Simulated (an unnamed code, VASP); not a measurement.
One calculation of MoS2, two programs

Contents of INCAR:

```
ALGO = Normal
EDIFF = 1E-6
ENCUT = 520
GGA = PE
ISIF = 2
ISMEAR = 0
IVDW = 12
LASPH = T
LCHARG = F
LREAL = F
LWAVE = F
NBANDS = 35
NELM = 60
PREC = Accurate
SIGMA = 0.05
```

KPOINTS

```
k-points
0
Gamma
  12 12 4
```

File POSCAR:

```
MoS2
1.0
    3.2123000000      0.0000000000      0.0000000000
   -1.6061500000      2.7819334046      0.0000000000
    0.0000000000      0.0000000000     11.0072000000
Mo S
2 4
Direct
    0.6666666667      0.3333333333      0.2501439769
    0.3333333333      0.6666666667      0.7498560231
    0.3333333333      0.6666666667      0.3795985159
    0.6666666667      0.3333333333      0.8793132861
    0.3333333333      0.6666666667      0.1206867139
    0.6666666667      0.3333333333      0.6204014841
```

Input for the unnamed code:

```yaml
crystal:
  lattice:
    - [3.2123, 0.0, 0.0]
    - [-1.60615, 2.7819334046, 0.0]
    - [0.0, 0.0, 11.0072]
  atoms:
    - { symbol: Mo, position: [0.6666666667, 0.3333333333, 0.2501439769] }
    - { symbol: Mo, position: [0.3333333333, 0.6666666667, 0.7498560231] }
    - { symbol: S, position: [0.3333333333, 0.6666666667, 0.3795985159] }
    - { symbol: S, position: [0.6666666667, 0.3333333333, 0.8793132861] }
    - { symbol: S, position: [0.3333333333, 0.6666666667, 0.1206867139] }
    - { symbol: S, position: [0.6666666667, 0.3333333333, 0.6204014841] }
basis:
  ecutwfc: 420
kpoints:
  mp_grid: { grid: [12, 12, 4] }
hamiltonian:
  xc: pbe
  pseudopotentials: { kind: paw, paw: { folder: soft_1 } }
  dispersion: d3bj
scf:
  occupations: { method: gaussian, width: 0.05 }
output:
  forces: true
  stress: true
  eigenvalues: true
```

Alike in both runs: task single point; functional PBE; dispersion D3(BJ); k mesh 12 × 12 × 4; occupations gaussian, width 0.05 eV; no spin polarisation.

|  | VASP | unnamed code |
| --- | --- | --- |
| version | VASP 6.6.1 | unnamed code |
| potentials or method | VASP PAW PBE potentials, release 64 (Mo_sv, S) | scalar-relativistic, plane waves, PAW |
| plane-wave cutoff (eV) | 520 | 420 |
| valence electrons in the cell | 52 | 52 |

|  | VASP | unnamed code | unnamed code less VASP |
| --- | --- | --- | --- |
| gap on the k mesh at the Fermi level (eV) | none | none | - |
| pressure (GPa) | 11.2 | 11.5 | +0.22 |
| traceless stress, the component that is largest in VASP (GPa) | 15.49 | 15.47 | -0.015 |
| rms of the force components (eV/Å) | 1.089 | 1.099 | +0.0094 |

Atom by atom the forces differ by 0.009 eV/Å (rms over components). A gap of «none» marks a metal or a gap that the smearing closes.

How long it took:

- unnamed code: 3.6 s of wall time on 4 threads of an Arm Neoverse V1, started by `dft run input.yaml --threads 4 --pin off --max-ram 8192MiB --backend cpu --events-out ev --progress --plain --runs-dir out`.

Each time is that of a single run on a host shared with other jobs, which can slow it. A run may also have computed things that aren't shown. The unnamed code was a development build.
